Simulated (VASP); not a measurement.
CsO, 4 atoms in the cell. The typed cell holds 4 atoms: a = 5.397 Å, b = 5.397 Å, c = 5.397 Å, α = 132.80°, β = 106.88°, γ = 91.73°. 

| Property | Result |
| --- | --- |
| Program | VASP 6.6.1 |
| Task | single point |
| Functional | LDA |
| Potentials or basis | VASP PAW LDA potentials, release 64 (Cs_sv, O) |
| Cutoff | 520 eV |
| k mesh | 4 × 5 × 5 |
| Occupations | fermi-dirac, width 0.08 eV |
| Spin | no spin polarisation |
| Dipole correction | no |
| Further INCAR settings | ALGO = Normal; EDIFF = 1e-06; NBANDS = 23 |

Potentials or basis: VASP PAW LDA potentials, release 64 (Cs_sv, O).

Launch:

```sh
$ cat potpaw_LDA.64/Cs_sv/POTCAR potpaw_LDA.64/O/POTCAR > POTCAR
$ mpirun -np 1 vasp_std > vasp.out
```

Hardware: 1 thread of AMD EPYC 9R45 96-Core Processor (Zen 5), with other jobs on the host.

**Question.** Estimate the wall time of this run.

**Answer.** It took 86 s on 1 thread of AMD EPYC 9R45 96-Core Processor (Zen 5), on a shared host, peak memory 0.22 GiB. Counts: scf iterations 15, k points 51.
